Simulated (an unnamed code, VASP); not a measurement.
# Pt: VASP beside the unnamed code

```
Pt
1.0
     0.00000    1.92036    1.92036
     1.92036    0.00000    1.92036
     1.92036    1.92036    0.00000
Pt
1
Cartesian
  0.0000 0.0000 0.0000
```

Alike in both runs: task single point; functional LDA; k mesh 23 × 23 × 23; occupations fermi-dirac, width 0.05 eV; collinear spin.

```csv
,VASP,unnamed code
version,VASP 6.6.1,unnamed code
potentials or method,"VASP PAW LDA potentials, release 64 (Pt), cutoff 520 eV","plane waves (420 eV) with PAW, scalar-relativistic"
valence electrons in the cell,10,18
```

The unnamed code gave:

| Item | Value |
| --- | --- |
| pressure (GPa) | 14.1 |
| net moment per atom (μB) | 0.00 |

**Question.** What did VASP give for the same quantities?

**Answer.** Pressure (GPa): 15.1; net moment per atom (μB): 0.00.

LDA's correlation is that of Perdew and Zunger in VASP and of Perdew and Wang (1992) in the unnamed code. VASP's potentials hold 10 valence electrons a cell and the unnamed code's 18, so a difference there can come from the potentials and not from the codes. The unnamed code's warnings: seeded moment not kept.

Neither program's run includes spin-orbit coupling.
